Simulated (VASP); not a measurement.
# AlGaN2 (P-4m2) in VASP: a series of runs

The runs below take AlGaN2 through single point, with r2SCAN.

Everything below comes from runs of VASP 6.6.1. Logs are shortened: lines on timing, memory, paths and dates and some standing lists are left out, and cuts for length are marked.

### 1 The cell of the first run

Symmetry: P-4m2, No. 115, tetragonal system. The conventional cell has a = 3.139 Å, b = 3.139 Å, c = 4.511 Å, α = 90.00°, β = 90.00°, γ = 90.00°. Al (site symmetry -4m2) has 4 N at 1.90 Å within 2.5 Å. Within 2.6 Å of Ga (site symmetry -4m2) lie 4 N at 1.96 Å. N (site symmetry 2mm) has 2 Al at 1.90 Å and 2 Ga at 1.96 Å within 2.5 Å.

### 2 Single point, r2SCAN (strain along c alone, the other axes held: +2.0 %, then relaxed in part)

Input file POSCAR:

```
AlGaN2
1.0
    3.1385264203      0.0000000000      0.0000000000
    0.0000000000      3.1385264203      0.0000000000
    0.0000000000      0.0000000000      4.5108038631
Al Ga N
1 1 2
Direct
    0.5000000000      0.5000000000      0.5000000000
    0.0000000000      0.0000000000      0.0000000000
    0.5000000000      0.0000000000      0.7393824805
    0.0000000000      0.5000000000      0.2606175195
```

Input file INCAR.step1:

```
PREC = Accurate
ENCUT = 1460
ISMEAR = 0
SIGMA = 0.02
LREAL = False
LASPH = True
NELM = 120
NBANDS = 21
GGA = PE
ALGO = Normal
EDIFF = 1E-5
LWAVE = True
LCHARG = False
GGA_COMPAT = False
```

Input file INCAR.step2:

```
PREC = Accurate
ENCUT = 1460
EDIFF = 1E-6
ISMEAR = 0
SIGMA = 0.02
LREAL = False
LASPH = True
NELM = 120
ALGO = Normal
ISIF = 2
LWAVE = False
LCHARG = True
METAGGA = R2SCAN
LMIXTAU = True
LELF = True
LVHAR = True
NBANDS = 21
ISTART = 1
GGA_COMPAT = False
```

Input file KPOINTS:

```
regular mesh
0
Gamma
  8 8 6
```

Potentials or basis: VASP PAW PBE potentials, release 64 (Al, Ga_d, N_h).

On the command line:

```console
$ cat potpaw_PBE.64/Al/POTCAR potpaw_PBE.64/Ga_d/POTCAR potpaw_PBE.64/N_h/POTCAR > POTCAR
$ cp INCAR.step1 INCAR
$ mpirun -np 1 vasp_std > vasp.out
$ cp INCAR.step2 INCAR
$ mpirun -np 1 vasp_std > vasp.out
```

OUTCAR:

```text
PREC = Accurate
   ENCUT = 1460
   EDIFF = 1E-6
   ISMEAR = 0
   LREAL = False
   LASPH = True
   NELM = 120
   ISIF = 2
   METAGGA = R2SCAN
   ISTART = 1

 ion  position               nearest neighbor table
   1  0.500  0.500  0.500-   3 1.90   4 1.90   3 1.90   4 1.90
   2  0.000  0.000  0.000-   3 1.96   4 1.96   4 1.96   3 1.96
   3  0.500  0.000  0.739-   1 1.90   1 1.90   2 1.96   2 1.96
   4  0.000  0.500  0.261-   1 1.90   1 1.90   2 1.96   2 1.96

  LATTYP: Found a simple tetragonal cell.
 ALAT       =     3.1385264203
 C/A-ratio  =     1.4372362246

  Lattice vectors:

 A1 = (   3.1385264203,   0.0000000000,   0.0000000000)
 A2 = (   0.0000000000,   3.1385264203,   0.0000000000)
 A3 = (   0.0000000000,   0.0000000000,   4.5108038631)

Analysis of symmetry for initial positions (statically):
=====================================================================
 Subroutine PRICEL returns:
 Original cell was already a primitive cell.

 Routine SETGRP: Setting up the symmetry group for a
 simple tetragonal supercell.

 Subroutine GETGRP returns: Found  8 space group operations
 (whereof  8 operations were pure point group operations)
 out of a pool of 16 trial point group operations.

The static configuration has the point symmetry D_2d.

Analysis of symmetry for dynamics (positions and initial velocities):
=====================================================================
 Subroutine PRICEL returns:
 Original cell was already a primitive cell.

 Routine SETGRP: Setting up the symmetry group for a
 simple tetragonal supercell.

 Subroutine GETGRP returns: Found  8 space group operations
 (whereof  8 operations were pure point group operations)
 out of a pool of 16 trial point group operations.

The dynamic configuration has the point symmetry D_2d.

 Subroutine INISYM returns: Found  8 space group operations
 (whereof  8 operations are pure point group operations),
 and found     1 'primitive' translations

----------------------------------------------------------------------------------------

                                     Primitive cell

  volume of cell :      44.4330

  direct lattice vectors                    reciprocal lattice vectors
     3.138526420  0.000000000  0.000000000     0.318620864  0.000000000  0.000000000
     0.000000000  3.138526420  0.000000000     0.000000000  0.318620864  0.000000000
     0.000000000  0.000000000  4.510803863     0.000000000  0.000000000  0.221689976

  length of vectors
     3.138526420  3.138526420  4.510803863     0.318620864  0.318620864  0.221689976

  position of ions in fractional coordinates (direct lattice)
     0.500000000  0.500000000  0.500000000
     0.000000000  0.000000000  0.000000000
     0.500000000  0.000000000  0.739382480
     0.000000000  0.500000000  0.260617520

  ion indices of the primitive-cell ions
   primitive index   ion index
                 1           1
                 2           2
                 3           3
                 4           4

----------------------------------------------------------------------------------------

 KPOINTS: regular mesh

Automatic generation of k-mesh.
 Grid dimensions read from file:
 generate k-points for:    8    8    6

 Generating k-lattice:

  Cartesian coordinates                     Fractional coordinates (reciprocal lattice)
     0.039827608  0.000000000  0.000000000     0.125000000  0.000000000  0.000000000
     0.000000000  0.039827608  0.000000000     0.000000000  0.125000000  0.000000000
     0.000000000  0.000000000  0.036948329     0.000000000  0.000000000  0.166666667

  Length of vectors
     0.039827608  0.039827608  0.036948329

  Shift w.r.t. Gamma in fractional coordinates (k-lattice)
     0.000000000  0.000000000  0.000000000

 Subroutine IBZKPT returns following result:
 ===========================================

 Found     60 irreducible k-points:

 Following reciprocal coordinates:
            Coordinates               Weight
  0.000000  0.000000  0.000000      1.000000
  0.125000  0.000000  0.000000      4.000000
  0.250000  0.000000  0.000000      4.000000
  0.375000  0.000000  0.000000      4.000000
  0.500000  0.000000  0.000000      2.000000
  0.125000  0.125000  0.000000      4.000000
[... 16 lines left out ...]
  0.375000  0.125000  0.166667     16.000000
  0.500000  0.125000  0.166667      8.000000
 [... further k-points ...]
   k-points           NKPTS =     60   k-points in BZ     NKDIM =     60   number of bands    NBANDS=     21
   number of dos      NEDOS =    301   number of ions     NIONS =      4
   total plane-waves  NPLWV =  89600
   dimension x,y,z NGX =    40 NGY =   40 NGZ =   56
   dimension x,y,z NGXF=    80 NGYF=   80 NGZF=  112
   ions per type =               1   1   2
   NGX,Y,Z   is equivalent  to a cutoff of  21.19, 21.19, 20.64 a.u.
   NGXF,Y,Z  is equivalent  to a cutoff of  42.38, 42.38, 41.28 a.u.
 SYSTEM =  unknown system
   PREC   = accura    normal or accurate (medium, high low for compatibility)
   ISTART =      1    job   : 0-new  1-cont  2-samecut
   ICHARG =      0    charge: 1-file 2-atom 10-const
   ISPIN  =      1    spin polarized calculation?
   LNONCOLLINEAR =      F non collinear calculations
   LSORBIT =      F    spin-orbit coupling
   LASPH  =      T    aspherical Exc in radial PAW
   ENCUT  = 1460.0 eV 107.31 Ry   10.36 a.u.   9.78  9.78 14.05*2*pi/ulx,y,z
   NELM   =    120;   NELMIN=  2; NELMDL=  0     # of ELM steps
   EDIFF  = 0.1E-05   stopping-criterion for ELM
   LREAL  =      F    real-space projection
   EDIFFG = 0.1E-04   stopping-criterion for IOM
   NSW    =      0    number of steps for IOM
   IBRION =     -1    ionic relax: 0-MD 1-quasi-New 2-CG
   NFREE  =      0    steps in history (QN), initial steepest desc. (CG)
   ISIF   =      2    stress and relaxation
   ISYM   =      2    0-nonsym 1-usesym 2-fastsym
   POTIM  = 0.5000    time-step for ionic-motion
   TEBEG  =    0.0;   TEEND  =   0.0 temperature during run
   PSTRESS=    0.0 pullay stress
   NELECT =      26.0000    total number of electrons
   NUPDOWN=      -1.0000    fix difference up-down
   EMIN   =  10.00;   EMAX   =-10.00  energy-range for DOS
   EFERMI =   0.00;   METHOD = LEGACY
   ISMEAR =     0;   SIGMA  =   0.02  broadening in eV -4-tet -1-fermi 0-gaus
   EFERMI_NEDOS =   21; number of points for ismear=-14 and -15
   IALGO  =     38    algorithm
   IMIX   =      4    mixing-type and parameters
     AMIX     =   0.40;   BMIX     =  1.00
     AMIX_MAG =   1.60;   BMIX_MAG =  1.00
  volume/ion in A,a.u.               =      11.11        74.96
  Fermi-wavevector in a.u.,A,eV,Ry     =   1.369296  2.587595 25.510548  1.874972
  Thomas-Fermi vector in A             =   2.495184
   LORBIT       =      0    0 simple, 1 ext, 2 COOP (PROOUT), +10 PAW based schemes
   METAGGA = R2SCAN    functional components
   LHFCALC =     F    Hartree Fock is set to
   AEXX    =    0.0000 exact exchange contribution
   IVDW    =     0    specifies the selected vdW correction
   LEPSILON=     F    determine dielectric tensor
   LRPA    =     F    only Hartree local field effects (RPA)
 non-spin polarized calculation
 Gauss-broadening in eV      SIGMA  =   0.02
  energy-cutoff  :     1460.00
  volume of cell :       44.43
 maximum number of plane-waves:      5664
 NGX is ok and might be reduce to    40

 number of electron      26.0000001 magnetization

 Free energy of the ion-electron system (eV)
  ---------------------------------------------------
  ext. energy  EPLUGINS =         0.00000000
  ---------------------------------------------------
  free energy    TOTEN  =       -41.06353235 eV

  energy without entropy =      -41.06353235  energy(sigma->0) =      -41.06353235

 E-fermi :   5.6484     XC(G=0): -11.9658

 val. band max:        5.5342716989   @ k =   0.0000   0.0000   0.0000
 cond. band min:       8.7306015308   @ k =   0.0000   0.0000   0.0000
 fundamental gap:      3.1963298319
 Fermi energy:         5.6484224483

 k-point     1 :       0.0000    0.0000    0.0000
  band No.  band energies     occupation
      1     -10.6523      2.00000
      2      -9.1468      2.00000
      3      -7.8223      2.00000
      4      -7.8223      2.00000
      5      -7.7531      2.00000
      6      -7.6146      2.00000
[... 13 lines left out ...]
     20      18.8620      0.00000
     21      21.4199      0.00000

 k-point     2 :       0.1250    0.0000    0.0000
  band No.  band energies     occupation
      1     -10.5214      2.00000
      2      -9.1475      2.00000
      3      -7.8296      2.00000
      4      -7.8196      2.00000
      5      -7.7306      2.00000
      6      -7.6255      2.00000
[... 13 lines left out ...]
     20      18.6680      0.00000
     21      20.9474      0.00000

 k-point     3 :       0.2500    0.0000    0.0000
  band No.  band energies     occupation
      1     -10.1713      2.00000
      2      -9.1629      2.00000
      3      -7.8143      2.00000
      4      -7.8132      2.00000
      5      -7.6569      2.00000
      6      -7.6518      2.00000
[... 13 lines left out ...]
     20      18.1139      0.00000
     21      19.8692      0.00000
[... 457 lines left out ...]
 k-point    23 :       0.3750    0.1250    0.1667
  band No.  band energies     occupation
      1      -9.6271      2.00000
      2      -9.2080      2.00000
      3      -7.8159      2.00000
      4      -7.7247      2.00000
      5      -7.6969      2.00000
      6      -7.4033      2.00000
[... 13 lines left out ...]
     20      18.3261      0.00000
     21      18.7551      0.00000

 k-point    24 :       0.5000    0.1250    0.1667
  band No.  band energies     occupation
      1      -9.4281      2.00000
      2      -9.2662      2.00000
      3      -7.8091      2.00000
      4      -7.7094      2.00000
      5      -7.7089      2.00000
      6      -7.1491      2.00000
[... 13 lines left out ...]
     20      18.4056      0.00000
     21      18.5377      0.00000

 [... further k-points ...]

------------------------ aborting loop because EDIFF is reached ----------------------------------------

  FORCE on cell =-STRESS in cart. coord.  units (eV):
  Direction    XX          YY          ZZ          XY          YZ          ZX
  --------------------------------------------------------------------------------------
  -------------------------------------------------------------------------------------
  Total       -0.7540404     -0.7540404     -1.5259419      0.0000000      0.0000000      0.0000000
  in kB      -27.1894041    -27.1894041    -55.0228473      0.0000000      0.0000000      0.0000000
  external PRESSURE =     -36.4672185 kB  Pullay stress =       0.0000000 kB

 VOLUME and BASIS-vectors are now :
 -----------------------------------------------------------------------------
  energy-cutoff  :     1460.00
  volume of cell :       44.43
      direct lattice vectors                 reciprocal lattice vectors
     3.138526420  0.000000000  0.000000000     0.318620864  0.000000000  0.000000000
     0.000000000  3.138526420  0.000000000     0.000000000  0.318620864  0.000000000
     0.000000000  0.000000000  4.510803863     0.000000000  0.000000000  0.221689976

 POSITION                                       TOTAL-FORCE (eV/Angst)
 -----------------------------------------------------------------------------------
      1.56926      1.56926      2.25540         0.000000     -0.000000      0.000000
      0.00000      0.00000      0.00000         0.000000      0.000000      0.000000
      1.56926      0.00000      3.33521         0.000000      0.000000     -0.089337
      0.00000      1.56926      1.17559         0.000000      0.000000      0.089337
 -----------------------------------------------------------------------------------
    total drift:                               -0.000000      0.000000     -0.000000

  FREE ENERGIE OF THE ION-ELECTRON SYSTEM (eV)
  ---------------------------------------------------
  free  energy   TOTEN  =       -41.0635323534 eV

  energy  without entropy=      -41.0635323534  energy(sigma->0) =      -41.06353235
```

Wall time 16 min (1 thread of Intel Xeon Platinum 8259CL at 2.50GHz (Skylake/Cascade Lake), shared host); peak memory 0.51 GiB.

What came out:

```yaml
Free_energy: -41.0635 eV
Pressure: -3.6 GPa
Largest_force: 0.089 eV/Å
Band_gap_on_the_k_mesh: 3.20 eV
```

Forces on the atoms (eV/Å):
```
Al   0.000  0.000  0.000
Ga   0.000  0.000  0.000
N    0.000  0.000 -0.089
N    0.000  0.000  0.089
```

Caveat: the cell differs from its parent crystal (strain along c alone, the other axes held: +2.0 %, then relaxed in part); the cell stands under tension; the PAW data sets were made with another functional, which shifts forces and pressure a little.

### 3 Single point, r2SCAN (biaxial strain in the a-b plane: +6.0 %, then relaxed in part)

Input file POSCAR:

```
AlGaN2
1.0
    3.3268380107      0.0000000000      0.0000000000
    0.0000000000      3.3268380107      0.0000000000
    0.0000000000      0.0000000000      4.1049164559
Al Ga N
1 1 2
Direct
    0.5000000000      0.5000000000      0.5000000000
    0.0000000000      0.0000000000      0.0000000000
    0.5000000000      0.0000000000      0.7367730442
    0.0000000000      0.5000000000      0.2632269558
```

Input file INCAR.step1:

```
PREC     = Accurate       # precision mode
ENCUT    = 1460           # plane-wave cutoff, eV
ISMEAR   = 0              # smearing method
SIGMA    = 0.02           # smearing width, eV
LREAL    = F              # projectors in reciprocal space
LASPH    = T              # aspherical terms in the spheres
NELM     = 120            # most SCF steps
NBANDS   = 21             # bands
GGA      = PE             # functional
ALGO     = Normal         # electronic algorithm
EDIFF    = 1E-5           # SCF threshold, eV
LWAVE    = T              # write WAVECAR
LCHARG   = F              # write CHGCAR
GGA_COMPAT= F
```

Input file INCAR.step2:

```
PREC     = Accurate       # precision mode
ENCUT    = 1460           # plane-wave cutoff, eV
EDIFF    = 1E-6           # SCF threshold, eV
ISMEAR   = 0              # smearing method
SIGMA    = 0.02           # smearing width, eV
LREAL    = F              # projectors in reciprocal space
LASPH    = T              # aspherical terms in the spheres
NELM     = 120            # most SCF steps
ALGO     = Normal         # electronic algorithm
ISIF     = 2              # what is computed and relaxed
LWAVE    = F              # write WAVECAR
LCHARG   = F              # write CHGCAR
METAGGA  = R2SCAN         # meta-GGA
LMIXTAU  = T            
NBANDS   = 21             # bands
ISTART   = 1            
GGA_COMPAT= F
```

KPOINTS is that of step 2.

Potentials or basis: VASP PAW PBE potentials, release 64 (Al, Ga_d, N_h).

On the command line:

```console
$ cat potpaw_PBE.64/Al/POTCAR potpaw_PBE.64/Ga_d/POTCAR potpaw_PBE.64/N_h/POTCAR > POTCAR
$ cp INCAR.step1 INCAR
$ mpirun -np 1 vasp_std > vasp.out
$ cp INCAR.step2 INCAR
$ mpirun -np 1 vasp_std > vasp.out
```

It took 9.2 min on 1 thread of Intel Xeon Platinum 8488C (Sapphire Rapids), shared host; peak memory 0.52 GiB.

Results (log left out):

```
Free energy            : -40.8417 eV
Pressure               : -9.1 GPa
Largest force          : 0.075 eV/Å
Band gap on the k mesh : 2.88 eV
```

Forces on the atoms (eV/Å):
```
Al   0.000  0.000  0.000
Ga   0.000  0.000  0.000
N    0.000  0.000 -0.075
N    0.000  0.000  0.075
```

Stress tensor (GPa, compression positive):
```
-13.69   0.00   0.00
  0.00 -13.69   0.00
  0.00   0.00   0.17
```

Levels at points of the mesh, in eV from the valence-band top:
| k point | band 10 | band 11 | band 12 | band 13 | band 14 | band 15 | band 16 | band 17 |
| --- | --- | --- | --- | --- | --- | --- | --- | --- |
| (0.00, 0.00, 0.00) | -3.02 | -0.23 | -0.23 | 0.00 | 2.88 | 3.70 | 6.55 | 11.68 |
| (0.50, 0.00, 0.00) | -2.41 | -2.28 | -1.59 | -1.28 | 6.86 | 7.27 | 7.77 | 8.03 |
| (0.50, 0.50, 0.00) | -1.97 | -1.92 | -1.92 | -1.81 | 4.05 | 4.05 | 7.44 | 9.74 |
| (0.00, 0.00, 0.50) | -2.03 | -2.03 | -1.45 | -1.45 | 5.85 | 6.11 | 7.63 | 8.73 |
| (0.50, 0.00, 0.50) | -1.53 | -1.07 | -0.63 | -0.18 | 5.04 | 6.42 | 9.63 | 9.74 |
| (0.50, 0.50, 0.50) | -3.96 | -3.33 | -3.23 | -3.23 | 7.50 | 7.50 | 9.03 | 10.59 |

Caveat: the cell differs from its parent crystal (biaxial strain in the a-b plane: +6.0 %, then relaxed in part); the stress differs along the axes, from -14 to 0 GPa; the PAW data sets were made with another functional, which shifts forces and pressure a little.
